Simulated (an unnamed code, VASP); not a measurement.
MgO in VASP and in the unnamed code

The input INCAR:

```
SYSTEM = MgO
ALGO = Normal
EDIFF = 1E-6
ENCUT = 600
GGA_COMPAT = .FALSE.
ISIF = 2
ISMEAR = 0
LASPH = .TRUE.
LCHARG = .TRUE.
LELF = .TRUE.
LREAL = .FALSE.
LVHAR = .TRUE.
LWAVE = .FALSE.
NBANDS = 11
NELM = 120
PREC = Accurate
SIGMA = 0.02
```

File KPOINTS:

```
k-points
0
G
  10 10 10
  0 0 0
```

POSCAR

```
MgO
1.0
    0.0000000000      2.0803236594      2.0803236594
    2.0803236594      0.0000000000      2.0803236594
    2.0803236594      2.0803236594      0.0000000000
Mg O
1 1
Direct
    0.0000000000      0.0000000000      0.0000000000
    0.5000000000      0.5000000000      0.5000000000
```

Input for the unnamed code:

```yaml
crystal:
  lattice:
    - [0.0, 2.0803236594, 2.0803236594]
    - [2.0803236594, 0.0, 2.0803236594]
    - [2.0803236594, 2.0803236594, 0.0]
  atoms:
    - { symbol: Mg, position: [0.0, 0.0, 0.0] }
    - { symbol: O, position: [0.5, 0.5, 0.5] }
basis:
  ecutwfc: 420
kpoints:
  mp_grid: { grid: [10, 10, 10] }
  band_path:
    path:
      - [[0.0, 0.0, 0.0], [0.5, 0.0, 0.5], [0.625, 0.25, 0.625]]
      - [[0.375, 0.375, 0.75], [0.0, 0.0, 0.0], [0.5, 0.5, 0.5], [0.5, 0.25, 0.75], [0.5, 0.0, 0.5]]
    npoints: 10
hamiltonian:
  xc: lda
  pseudopotentials: { kind: paw, paw: { folder: soft_1 } }
scf:
  occupations: { method: gaussian, width: 0.02 }
  n_extra_bands: 7
output:
  forces: true
  stress: true
  eigenvalues: true
```

Alike in both runs: task single point; functional LDA; k mesh 10 × 10 × 10; occupations gaussian, width 0.02 eV; no spin polarisation.

```csv
,VASP,unnamed code
version,VASP 6.6.1,unnamed code
potentials or method,"VASP PAW LDA potentials, release 64 (Mg, O), cutoff 600 eV","scalar-relativistic, plane waves, PAW"
valence electrons in the cell,8,16
```

```tsv
	VASP	unnamed code	unnamed code less VASP
gap on the k mesh at the Fermi level (eV)	5.03	5.03	+0.003
least direct gap on the mesh (eV)	5.03	5.03	+0.003
pressure (GPa)	-2.1	0.0	+2.13
```

LDA's correlation is that of Perdew and Zunger in VASP and of Perdew and Wang (1992) in the unnamed code. VASP's potentials hold 8 valence electrons a cell and the unnamed code's 16, so a difference there can come from the potentials and not from the codes.

How long it took:

|  | VASP | unnamed code |
| --- | --- | --- |
| wall time | not given | 0.39 s |
| run on | 1 core | 4 threads |
| processor | Intel Xeon 8259CL | Intel Xeon 6975P-C (Granite Rapids) |
| launch command | `mpirun -np 1 vasp_std > vasp.out` | `dft run input.yaml --threads 4 --pin off --max-ram 11264MiB --backend cpu --events-out ev --progress --plain --runs-dir out` |

Each run was timed once on a shared host, so it is rough. A run may also have computed things that aren't shown. The unnamed code was a development build.
